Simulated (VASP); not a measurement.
A run of VASP 6.6.1 is set up as follows.

Contents of POSCAR:

```
CdF2
1.0
    0.0000000000      2.7484643900      2.7484643900
    2.7484643900      0.0000000000      2.7484643900
    2.7484643900      2.7484643900      0.0000000000
Cd F
1 2
Direct
    0.0000000000      0.0000000000      0.0000000000
    0.2500000000      0.2500000000      0.2500000000
    0.7500000000      0.7500000000      0.7500000000
```

The input INCAR.step1:

```
SYSTEM = CdF2
PREC = Accurate
ENCUT = 520
ISMEAR = -1
SIGMA = 0.02
LREAL = .FALSE.
LASPH = .TRUE.
NELM = 60
GGA = PE
ALGO = Normal
EDIFF = 1E-4
LWAVE = .TRUE.
LCHARG = .FALSE.
```

INCAR.step2

```
SYSTEM = CdF2
PREC = Accurate
ENCUT = 520
EDIFF = 1E-6
ISMEAR = -1
SIGMA = 0.02
LREAL = .FALSE.
LASPH = .TRUE.
NELM = 60
ALGO = Normal
ISIF = 2
LWAVE = .FALSE.
LCHARG = .FALSE.
METAGGA = R2SCAN
LMIXTAU = .TRUE.
IBRION = 2
NSW = 50
EDIFFG = -0.01
ISTART = 1
```

KPOINTS

```
regular mesh
0
G
  10 10 10
  0 0 0
```

Potentials or basis: VASP PAW PBE potentials, release 64 (Cd, F).

Command:

```sh
$ cat potpaw_PBE.64/Cd/POTCAR potpaw_PBE.64/F/POTCAR > POTCAR
$ cp INCAR.step1 INCAR
$ mpirun -np 1 vasp_std > vasp.out
$ cp INCAR.step2 INCAR
$ mpirun -np 1 vasp_std > vasp.out
```

(1) Estimate the band gap on the k mesh.

Results:

(1) 3.54 eV (least direct gap 4.11 eV).

Caveat: the relaxation stopped at its first step, so nothing moved.

Timing: the r2SCAN relaxation behind this (3 atoms in its input) took 3 min of wall time on one MPI rank of virtual AMD Turin. The host was shared, so the time is rough.
